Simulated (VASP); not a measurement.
Input of a VASP 6.6.1 run:

File INCAR:

```
PREC = Accurate
ENCUT = 400
EDIFF = 1E-6
ISMEAR = 0
SIGMA = 0.04
LREAL = F
LASPH = T
NELM = 120
ALGO = Normal
ISIF = 2
LWAVE = F
LCHARG = F
LDIPOL = T
IDIPOL = 3
DIPOL = 0.5 0.5 0.642
GGA = PS
NBANDS = 18
GGA_COMPAT = F
NELMDL = -8
```

The input KPOINTS:

```
regular mesh
0
Gamma
  12 12 1
```

Contents of POSCAR:

```
PtS2
1.0
    3.5313596286      0.0000000000      0.0000000000
   -1.7656798143      3.0582471482      0.0000000000
    0.0000000000      0.0000000000     24.2800000000
S Pt
2 1
Direct
    0.3333333333      0.6666666667      0.5903402008
    0.0000000000      0.0000000000      0.6927337488
    0.6666666667      0.3333333333      0.6414906015
```

Potentials or basis: VASP PAW PBE potentials, release 64 (S, Pt).

Launch:

```console
$ cat potpaw_PBE.64/S/POTCAR potpaw_PBE.64/Pt/POTCAR > POTCAR
$ mpirun -np 1 vasp_std > vasp.out
```

(1) What does it give for the band gap on the k mesh?

(2) Estimate the largest force.

Answers

(1) 1.80 eV, indirect (least direct gap 1.95 eV).

(2) 0.341 eV/Å.

Caveat: the PAW data sets were made with another functional, which shifts forces and pressure a little; spin-orbit coupling is left out, which moves the levels of the heavy elements.

Run time: the PBEsol single point behind this (3 atoms in its input) needed 77 s of wall time on one MPI rank of Intel Xeon Platinum 8375C (Ice Lake). The host was shared with other jobs.
